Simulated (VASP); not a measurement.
# Cs3SnSb (Pm-3m) in VASP: single point with PBE

Aim: the single point of Cs3SnSb with PBE.

Everything below comes from runs of VASP 6.6.1. Logs are shortened: lines on timing, memory, paths and dates and some standing lists are left out, and cuts for length are marked.

### Step 1. The cell of the first run

The structure is cubic, space group Pm-3m (No. 221). The conventional cell has a = 6.141 Å, b = 6.141 Å, c = 6.141 Å, α = 90.00°, β = 90.00°, γ = 90.00°. Within 5.7 Å of Sb (site symmetry m-3m) lie 12 Cs at 4.34 Å and 8 Sn at 5.32 Å. Cs (site symmetry 4/mmm) has 2 Sn at 3.07 Å within 4.0 Å. Sn (site symmetry m-3m) has 6 Cs at 3.07 Å within 4.0 Å.

### Step 2. Single point, PBE

The input, INCAR:

```
ALGO = Normal ; EDIFF = 1E-6
ENCUT = 500 ; GGA = PE
GGA_COMPAT = False ; ISIF = 2
ISMEAR = 0 ; LASPH = True
LCHARG = False ; LREAL = False
LWAVE = False ; NBANDS = 31
NELM = 120 ; PREC = Accurate
SIGMA = 0.1
```

The input, KPOINTS:

```
k-points
0
Gamma
  3 3 3
```

The input, POSCAR:

```
Cs3SnSb
1.0
    6.1413210000      0.0000000000      0.0000000000
    0.0000000000      6.1413210000      0.0000000000
    0.0000000000      0.0000000000      6.1413210000
Sb Cs Sn
1 3 1
Direct
    0.0000000000      0.0000000000      0.0000000000
    0.0000000000      0.5000000000      0.5000000000
    0.5000000000      0.0000000000      0.5000000000
    0.5000000000      0.5000000000      0.0000000000
    0.5000000000      0.5000000000      0.5000000000
```

Potentials or basis: VASP PAW PBE potentials, release 64 (Sb, Cs_sv, Sn_d).

Launch:

```sh
cat potpaw_PBE.64/Sb/POTCAR potpaw_PBE.64/Cs_sv/POTCAR potpaw_PBE.64/Sn_d/POTCAR > POTCAR
mpirun -np 1 vasp_std > vasp.out
```

OUTCAR:

```text
EDIFF = 1E-6
   ENCUT = 500
   GGA = PE
   ISIF = 2
   ISMEAR = 0
   LASPH = True
   LREAL = False
   NELM = 120
   PREC = Accurate

 ion  position               nearest neighbor table
   1  0.000  0.000  0.000-
   2  0.000  0.500  0.500-   5 3.07   5 3.07
   3  0.500  0.000  0.500-   5 3.07   5 3.07
   4  0.500  0.500  0.000-   5 3.07   5 3.07
   5  0.500  0.500  0.500-   2 3.07   3 3.07   4 3.07   4 3.07   3 3.07   2 3.07

  LATTYP: Found a simple cubic cell.
 ALAT       =     6.1413210000

  Lattice vectors:

 A1 = (   6.1413210000,   0.0000000000,   0.0000000000)
 A2 = (   0.0000000000,   6.1413210000,   0.0000000000)
 A3 = (   0.0000000000,   0.0000000000,   6.1413210000)

Analysis of symmetry for initial positions (statically):
=====================================================================
 Subroutine PRICEL returns:
 Original cell was already a primitive cell.

 Routine SETGRP: Setting up the symmetry group for a
 simple cubic supercell.

 Subroutine GETGRP returns: Found 48 space group operations
 (whereof 48 operations were pure point group operations)
 out of a pool of 48 trial point group operations.

The static configuration has the point symmetry O_h .

Analysis of symmetry for dynamics (positions and initial velocities):
=====================================================================
 Subroutine PRICEL returns:
 Original cell was already a primitive cell.

 Routine SETGRP: Setting up the symmetry group for a
 simple cubic supercell.

 Subroutine GETGRP returns: Found 48 space group operations
 (whereof 48 operations were pure point group operations)
 out of a pool of 48 trial point group operations.

The dynamic configuration has the point symmetry O_h .

 Subroutine INISYM returns: Found 48 space group operations
 (whereof 48 operations are pure point group operations),
 and found     1 'primitive' translations

----------------------------------------------------------------------------------------

                                     Primitive cell

  volume of cell :     231.6250

  direct lattice vectors                    reciprocal lattice vectors
     6.141321000  0.000000000  0.000000000     0.162831417  0.000000000  0.000000000
     0.000000000  6.141321000  0.000000000     0.000000000  0.162831417  0.000000000
     0.000000000  0.000000000  6.141321000     0.000000000  0.000000000  0.162831417

  length of vectors
     6.141321000  6.141321000  6.141321000     0.162831417  0.162831417  0.162831417

  position of ions in fractional coordinates (direct lattice)
     0.000000000  0.000000000  0.000000000
     0.000000000  0.500000000  0.500000000
     0.500000000  0.000000000  0.500000000
     0.500000000  0.500000000  0.000000000
     0.500000000  0.500000000  0.500000000

  ion indices of the primitive-cell ions
   primitive index   ion index
                 1           1
                 2           2
                 3           3
                 4           4
                 5           5

----------------------------------------------------------------------------------------

 KPOINTS: k-points

Automatic generation of k-mesh.
 Grid dimensions read from file:
 generate k-points for:    3    3    3

 Generating k-lattice:

  Cartesian coordinates                     Fractional coordinates (reciprocal lattice)
     0.054277139  0.000000000  0.000000000     0.333333333  0.000000000  0.000000000
     0.000000000  0.054277139  0.000000000     0.000000000  0.333333333  0.000000000
     0.000000000  0.000000000  0.054277139     0.000000000  0.000000000  0.333333333

  Length of vectors
     0.054277139  0.054277139  0.054277139

  Shift w.r.t. Gamma in fractional coordinates (k-lattice)
     0.000000000  0.000000000  0.000000000

 Subroutine IBZKPT returns following result:
 ===========================================

 Found      4 irreducible k-points:

 Following reciprocal coordinates:
            Coordinates               Weight
  0.000000  0.000000  0.000000      1.000000
  0.333333  0.000000  0.000000      6.000000
  0.333333  0.333333  0.000000     12.000000
  0.333333  0.333333  0.333333      8.000000
   k-points           NKPTS =      4   k-points in BZ     NKDIM =      4   number of bands    NBANDS=     31
   number of dos      NEDOS =    301   number of ions     NIONS =      5
   total plane-waves  NPLWV = 110592
   dimension x,y,z NGX =    48 NGY =   48 NGZ =   48
   dimension x,y,z NGXF=    96 NGYF=   96 NGZF=   96
   ions per type =               1   3   1
   NGX,Y,Z   is equivalent  to a cutoff of  12.99, 12.99, 12.99 a.u.
   NGXF,Y,Z  is equivalent  to a cutoff of  25.99, 25.99, 25.99 a.u.
 SYSTEM =  unknown system
   PREC   = accura    normal or accurate (medium, high low for compatibility)
   ISTART =      0    job   : 0-new  1-cont  2-samecut
   ICHARG =      2    charge: 1-file 2-atom 10-const
   ISPIN  =      1    spin polarized calculation?
   LNONCOLLINEAR =      F non collinear calculations
   LSORBIT =      F    spin-orbit coupling
   LASPH  =      T    aspherical Exc in radial PAW
   ENCUT  =  500.0 eV  36.75 Ry    6.06 a.u.  11.20 11.20 11.20*2*pi/ulx,y,z
   NELM   =    120;   NELMIN=  2; NELMDL= -5     # of ELM steps
   EDIFF  = 0.1E-05   stopping-criterion for ELM
   LREAL  =      F    real-space projection
   EDIFFG = 0.1E-04   stopping-criterion for IOM
   NSW    =      0    number of steps for IOM
   IBRION =     -1    ionic relax: 0-MD 1-quasi-New 2-CG
   NFREE  =      0    steps in history (QN), initial steepest desc. (CG)
   ISIF   =      2    stress and relaxation
   ISYM   =      2    0-nonsym 1-usesym 2-fastsym
   POTIM  = 0.5000    time-step for ionic-motion
   TEBEG  =    0.0;   TEEND  =   0.0 temperature during run
   PSTRESS=    0.0 pullay stress
   NELECT =      46.0000    total number of electrons
   NUPDOWN=      -1.0000    fix difference up-down
   EMIN   =  10.00;   EMAX   =-10.00  energy-range for DOS
   EFERMI =   0.00;   METHOD = LEGACY
   ISMEAR =     0;   SIGMA  =   0.10  broadening in eV -4-tet -1-fermi 0-gaus
   EFERMI_NEDOS =   21; number of points for ismear=-14 and -15
   IALGO  =     38    algorithm
   IMIX   =      4    mixing-type and parameters
     AMIX     =   0.40;   BMIX     =  1.00
     AMIX_MAG =   1.60;   BMIX_MAG =  1.00
  volume/ion in A,a.u.               =      46.32       312.62
  Fermi-wavevector in a.u.,A,eV,Ry     =   0.955137  1.804947 12.412412  0.912287
  Thomas-Fermi vector in A             =   2.083947
   LORBIT       =      0    0 simple, 1 ext, 2 COOP (PROOUT), +10 PAW based schemes
   GGA     = PE    functional components
   LHFCALC =     F    Hartree Fock is set to
   AEXX    =    0.0000 exact exchange contribution
   IVDW    =     0    specifies the selected vdW correction
   LEPSILON=     F    determine dielectric tensor
   LRPA    =     F    only Hartree local field effects (RPA)
 non-spin polarized calculation
 Gauss-broadening in eV      SIGMA  =   0.10
  energy-cutoff  :      500.00
  volume of cell :      231.62
 maximum number of plane-waves:      5888
 NGX is ok and might be reduce to    48

 number of electron      46.0000012 magnetization

 Free energy of the ion-electron system (eV)
  ---------------------------------------------------
  ext. energy  EPLUGINS =         0.00000000
  ---------------------------------------------------
  free energy    TOTEN  =        -7.19085613 eV

  energy without entropy =       -7.07253394  energy(sigma->0) =       -7.13169504

 E-fermi :   2.4427     XC(G=0):  -7.9439

 val. band max:        2.4329421624   @ k =   0.3333   0.0000   0.0000
 cond. band min:       2.4953121500   @ k =   0.3333   0.0000   0.0000
 fundamental gap:      0.0623699876
 Fermi energy:         2.4426839288

 k-point     1 :       0.0000    0.0000    0.0000
  band No.  band energies     occupation
      1     -19.7975      2.00000
      2     -19.7410      2.00000
      3     -19.7410      2.00000
      4     -18.6528      2.00000
      5     -18.6528      2.00000
      6     -18.6528      2.00000
[... 23 lines left out ...]
     30       4.6322      0.00000
     31       4.6322      0.00000

 k-point     2 :       0.3333    0.0000    0.0000
  band No.  band energies     occupation
      1     -19.7800      2.00000
      2     -19.7407      2.00000
      3     -19.7057      2.00000
      4     -18.6530      2.00000
      5     -18.6530      2.00000
      6     -18.6528      2.00000
[... 23 lines left out ...]
     30       5.7982      0.00000
     31       5.8867      0.00000

 k-point     3 :       0.3333    0.3333    0.0000
  band No.  band energies     occupation
      1     -19.7618      2.00000
      2     -19.7089      2.00000
      3     -19.7030      2.00000
      4     -18.6766      2.00000
      5     -18.6533      2.00000
      6     -18.6530      2.00000
[... 23 lines left out ...]
     30       6.1778      0.00000
     31       6.9425      0.00000

 k-point     4 :       0.3333    0.3333    0.3333
  band No.  band energies     occupation
      1     -19.7162      2.00000
      2     -19.7027      2.00000
      3     -19.7027      2.00000
      4     -18.6766      2.00000
      5     -18.6766      2.00000
      6     -18.6533      2.00000
[... 23 lines left out ...]
     30       6.5250      0.00000
     31       6.5250      0.00000

------------------------ aborting loop because EDIFF is reached ----------------------------------------

  FORCE on cell =-STRESS in cart. coord.  units (eV):
  Direction    XX          YY          ZZ          XY          YZ          ZX
  --------------------------------------------------------------------------------------
  -------------------------------------------------------------------------------------
  Total        9.3175957      9.3175957      9.3175957      0.0000000     -0.0000000      0.0000000
  in kB       64.4509093     64.4509093     64.4509093      0.0000000     -0.0000000      0.0000000
  external PRESSURE =      64.4509093 kB  Pullay stress =       0.0000000 kB

 VOLUME and BASIS-vectors are now :
 -----------------------------------------------------------------------------
  energy-cutoff  :      500.00
  volume of cell :      231.62
      direct lattice vectors                 reciprocal lattice vectors
     6.141321000  0.000000000  0.000000000     0.162831417  0.000000000  0.000000000
     0.000000000  6.141321000  0.000000000     0.000000000  0.162831417  0.000000000
     0.000000000  0.000000000  6.141321000     0.000000000  0.000000000  0.162831417

 POSITION                                       TOTAL-FORCE (eV/Angst)
 -----------------------------------------------------------------------------------
      0.00000      0.00000      0.00000         0.000000      0.000000      0.000000
      0.00000      3.07066      3.07066         0.000000      0.000000      0.000000
      3.07066      0.00000      3.07066         0.000000      0.000000      0.000000
      3.07066      3.07066      0.00000         0.000000      0.000000      0.000000
      3.07066      3.07066      3.07066         0.000000      0.000000      0.000000
 -----------------------------------------------------------------------------------
    total drift:                                0.000000     -0.000000     -0.000000

  FREE ENERGIE OF THE ION-ELECTRON SYSTEM (eV)
  ---------------------------------------------------
  free  energy   TOTEN  =        -7.1908561343 eV

  energy  without entropy=       -7.0725339431  energy(sigma->0) =       -7.13169504
```

It took 43 s on 1 thread of Intel Xeon 8481C, shared host; peak memory 0.33 GiB.

What came out:

```
Free energy            : -7.1909 eV
Pressure               : 6.4 GPa
Band gap on the k mesh : zero (bands 23 and 24 overlap by 1.90 eV)
```

Levels at points of the mesh, in eV from the Fermi level:
```csv
k point,band 21,band 22,band 23,band 24,band 25,band 26
"(0.00, 0.00, 0.00)",0.21,0.21,1.84,1.94,1.94,1.94
```

Caveat: the cell stands under pressure; spin-orbit coupling is left out, which moves the levels of the heavy elements.

The gap in the log of VASP goes by the Fermi energy; the results here count the filled bands.